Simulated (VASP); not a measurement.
SiO2, 3 atoms in the cell. The cell holds a slab with vacuum, 3 atoms: a = 2.599 Å, b = 2.599 Å, c = 28.129 Å, α = 90.00°, β = 90.00°, γ = 120.00°. 

| Property | Result |
| --- | --- |
| Program | VASP 6.6.1 |
| Task | single point |
| Functional | PBE |
| Potentials or basis | VASP PAW PBE potentials, release 64 (Si, O) |
| Cutoff | 520 eV |
| k mesh | 12 × 12 × 1 |
| Occupations | fermi-dirac, width 0.02 eV |
| Spin | no spin polarisation |
| Dipole correction | yes |
| Further INCAR settings | ALGO = Normal; EDIFF = 1e-06; NBANDS = 15 |

Potentials or basis: VASP PAW PBE potentials, release 64 (Si, O).

Launch:

```console
$ cat potpaw_PBE.64/Si/POTCAR potpaw_PBE.64/O/POTCAR > POTCAR
$ mpirun -np 1 vasp_std > vasp.out
```

Hardware: 1 thread of Intel(R) Xeon(R) Platinum 8259CL CPU @ 2.50GHz (Skylake/Cascade Lake), with other jobs on the host.

Estimate the wall time of this run.

Wall time 83 s on 1 thread of Intel(R) Xeon(R) Platinum 8259CL CPU @ 2.50GHz (Skylake/Cascade Lake), with other jobs on the host, peak memory 0.28 GiB. Counts: scf iterations 20, k points 19.
